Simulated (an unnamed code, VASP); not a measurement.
KNbO2 in VASP and in the unnamed code

```xyz
4
Lattice="3.5151 0.0000 0.0000 -1.7575 3.0441 0.0000 0.0000 0.0000 6.9185" Properties=species:S:1:pos:R:3 pbc="T T T"
K     1.7575    1.0147    5.9450
Nb    1.7575    1.0147    1.6538
O     0.0000    2.0294    6.3560
O     0.0000    0.0000    4.2937
```

Alike in both runs: task relaxation of cell and atoms; functional PBE; k mesh 6 × 6 × 4; occupations gaussian, width 0.1 eV; collinear spin.

```csv
,VASP,unnamed code
version,VASP 6.6.1,unnamed code
potentials or method,"VASP PAW PBE potentials, release 64 (K_sv, Nb_sv, O), cutoff 600 eV","scalar-relativistic, plane waves, PAW"
valence electrons in the cell,34,34
```

|  | VASP | unnamed code | unnamed code less VASP |
| --- | --- | --- | --- |
| gap on the k mesh at the Fermi level, each at its own relaxed structure (eV) | none | none | - |
| net moment per atom (μB) | 0.00 | 0.00 | 0.000 |
| relaxed volume (Å³/atom) | 13.18 | 13.15 | -0.023 |
| relaxed cell length with the largest relative difference (Å) | 3.030 | 3.027 | -0.0034 |

A gap of «none» marks a metal or a gap that the smearing closes. The unnamed code's warnings: no starting moments.

Noted on VASP's run: the volume moved by over 15 %.

Cost of the runs:

- unnamed code: 75 s of wall time on 1 thread of an Intel Xeon 6975P-C (Granite Rapids), started by `dft run input.yaml --threads 1 --pin off --max-ram 2560MiB --backend cpu --events-out ev --progress --plain --runs-dir out`.

Each run was timed once on a shared host, so it is rough. The unnamed code's time covers its whole relaxation, of 13 steps. The unnamed code was a development build. These times show the scale of the cost.
